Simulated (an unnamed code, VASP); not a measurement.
## Two plane-wave programs on MgTa2As2

POSCAR

```
MgTa2As2
1.0
    3.9793270000      0.0000000000      0.0000000000
   -1.9896630000      3.4462010000      0.0000000000
    0.0000000000      0.0000000000      6.8545290000
Ta As Mg
2 2 1
Direct
    0.3333300000      0.6666700000      0.3773000000
    0.6666700000      0.3333300000      0.6227000000
    0.3333300000      0.6666700000      0.7346000000
    0.6666700000      0.3333300000      0.2654000000
    0.0000000000      0.0000000000      0.0000000000
```

File INCAR.step1:

```
ALGO = Normal
EDIFF = 1E-5
ENCUT = 520
GGA = PE
GGA_COMPAT = F
ISIF = 2
ISMEAR = -1
KPAR = 2
LASPH = T
LCHARG = F
LMAXMIX = 4
LORBIT = 11
LORBMOM = T
LREAL = F
LSORBIT = T
LWAVE = T
MAGMOM = 0 0 0 0 0 0 0 0 0 0 0 0 0 0 0
NBANDS = 49
NELM = 150
PREC = Accurate
SIGMA = 0.1
```

File INCAR.step2:

```
ALGO = Normal
EDIFF = 1E-6
ENCUT = 520
GGA = PE
GGA_COMPAT = F
HFSCREEN = 0.2079
ISIF = 2
ISMEAR = -1
ISTART = 1
KPAR = 2
LASPH = T
LCHARG = F
LHFCALC = T
LMAXMIX = 4
LORBIT = 11
LORBMOM = T
LREAL = F
LSORBIT = T
LWAVE = F
MAGMOM = 0 0 0 0 0 0 0 0 0 0 0 0 0 0 0
NBANDS = 49
NELM = 150
PREC = Accurate
PRECFOCK = Fast
SIGMA = 0.1
```

File KPOINTS:

```
k-points
0
Gamma
  3 3 2
```

Input for the unnamed code:

```yaml
crystal:
  lattice:
    - [3.979327, 0.0, 0.0]
    - [-1.989663, 3.446201, 0.0]
    - [0.0, 0.0, 6.854529]
  atoms:
    - { symbol: Ta, position: [0.33333, 0.66667, 0.3773] }
    - { symbol: Ta, position: [0.66667, 0.33333, 0.6227] }
    - { symbol: As, position: [0.33333, 0.66667, 0.7346] }
    - { symbol: As, position: [0.66667, 0.33333, 0.2654] }
    - { symbol: Mg, position: [0.0, 0.0, 0.0] }
kpoints:
  mp_grid: { grid: [3, 3, 2], shift: [0, 0, 0] }
magnetization:
  noncollinear: true
  spin_orbit: true
scf:
  occupations: { method: fermi_dirac }
hamiltonian:
  pseudopotentials: { kind: paw_fr }
  xc: hse06
basis:
  ecutwfc: 420
  fft_grid_basis: typed
output:
  forces: true
  stress: true
  eigenvalues: true
  bader: true
  populations: true
  elf: true
  write_potential: true
  volumetric_format: npy
  dos:
    e_range: [-12, 8]
    de: 0.05
    projected: { site_lists: { As: [As], Mg: [Mg], Ta: [Ta] } }
    method: { smearing: { sigma: 0.1, scheme: gaussian } }
```

Alike in both runs: task single point; functional HSE06; k mesh 3 × 3 × 2; non-collinear spin, spin-orbit coupling.

|  | VASP | unnamed code |
| --- | --- | --- |
| version | VASP 6.6.1 | unnamed code |
| potentials or method | VASP PAW PBE potentials, release 64 (Ta_pv, As, Mg) | PAW plane waves |
| plane-wave cutoff (eV) | 520 | 420 |
| occupations | fermi-dirac, width 0.1 eV | fermi-dirac |
| valence electrons in the cell | 34 | 66 |

VASP gave:

| Quantity | Value |
| --- | --- |
| pressure (GPa) | 17.5 |
| traceless stress, the component that is largest in VASP (GPa) | 3.35 |
| rms of the force components (eV/Å) | 1.467 |

Q: Which values does the unnamed code return?

A: Pressure (GPa): 18.1; traceless stress, the component that is largest in VASP (GPa): 3.13; rms of the force components (eV/Å): 1.476.

Atom by atom the forces differ by 0.009 eV/Å (rms over components). VASP's potentials hold 34 valence electrons a cell and the unnamed code's 66, so a difference there can come from the potentials and not from the codes. The unnamed code's warnings: filled band counts differ across k points, stress exchange threshold loose, stress scf threshold loose, structure snapped to symmetry.

The k mesh is coarse, so the values compare programs but aren't converged.
